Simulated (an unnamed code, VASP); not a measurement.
## Si in VASP and in the unnamed code

POSCAR

```
Si
1.0
    2.6895478028      0.0000000000      0.0000000000
   -1.3447739014      2.3292167219      0.0000000000
    0.0000000000      0.0000000000      4.5725623953
Si
2
Direct
    0.3333333333      0.6666666667      0.2500000000
    0.6666666667      0.3333333333      0.7500000000
```

Contents of INCAR.step1:

```
SYSTEM = Si
PREC = Accurate
ENCUT = 440
ISMEAR = -1
SIGMA = 0.05
LREAL = .False.
LASPH = .True.
NELM = 120
NBANDS = 11
GGA = PE
ALGO = Normal
EDIFF = 1E-5
LWAVE = .True.
LCHARG = .False.
GGA_COMPAT = .False.
```

File INCAR.step2:

```
SYSTEM = Si
PREC = Accurate
ENCUT = 440
EDIFF = 1E-8
ISMEAR = -1
SIGMA = 0.05
LREAL = .False.
LASPH = .True.
NELM = 120
ALGO = Normal
ISIF = 2
LWAVE = .False.
LCHARG = .False.
METAGGA = R2SCAN
LMIXTAU = .True.
LEFG = .True.
NBANDS = 11
ISTART = 1
GGA_COMPAT = .False.
```

The input KPOINTS:

```
regular mesh
0
Gamma
  15 15 8
  0 0 0
```

Input for the unnamed code:

```yaml
crystal:
  lattice:
    - [2.6895478028, 0.0, 0.0]
    - [-1.3447739014, 2.3292167219, 0.0]
    - [0.0, 0.0, 4.5725623953]
  atoms:
    - { symbol: Si, position: [0.3333333333, 0.6666666667, 0.25] }
    - { symbol: Si, position: [0.6666666667, 0.3333333333, 0.75] }
kpoints:
  mp_grid: { grid: [15, 15, 8] }
  band_path:
    path:
      - [0.0, 0.0, 0.0]
      - [0.5, 0.0, 0.0]
      - [0.3333333333, 0.3333333333, 0.0]
      - [0.0, 0.0, 0.0]
      - [0.0, 0.0, 0.5]
      - [0.5, 0.0, 0.5]
      - [0.3333333333, 0.3333333333, 0.5]
      - [0.0, 0.0, 0.5]
      - [0.5, 0.0, 0.5]
    npoints: 5
scf:
  occupations: { method: fermi_dirac, width: 0.05 }
hamiltonian:
  xc: r2scan
  pseudopotentials: { kind: paw }
output:
  forces: true
  stress: true
  eigenvalues: true
  efg: { contact_densities: true }
```

Alike in both runs: task electric field gradients; functional r2SCAN; k mesh 15 × 15 × 8; occupations fermi-dirac, width 0.05 eV; no spin polarisation.

```csv
,VASP,unnamed code
version,VASP 6.6.1,unnamed code
potentials or method,"VASP PAW PBE potentials, release 64 (Si)","PAW with the unnamed code's default frozen-core files, scalar-relativistic"
plane-wave cutoff (eV),440,500
valence electrons in the cell,8,8
```

```tsv
	VASP	unnamed code	unnamed code less VASP
pressure (GPa)	-3.8	-3.9	-0.05
traceless stress, the component that is largest in VASP (GPa)	0.26	0.24	-0.027
size of Vzz on the site where it differs most (V/Å²)	2.5	2.6	+0.11
```

VASP's potentials were made for PBE, not for r2SCAN. The functional is the same, so the differences come from potentials, cutoffs and numerics.

Time and hardware:

|  | VASP | unnamed code |
| --- | --- | --- |
| wall time | not given | 3.4 s |
| run on | 1 core | 1 thread |
| processor | Intel Xeon Platinum 8375C (Ice Lake) | not recorded |
| launch command | `mpirun -np 1 vasp_std > vasp.out` | `dft run input.yaml --threads 1 --pin off --max-ram 2048MiB --backend cpu --events-out ev --progress --plain --runs-dir out` |

Each run was timed once on a host shared with other jobs, which can slow it. A run may also have computed things that aren't shown. The unnamed code was a development build. These times show the scale of the cost.
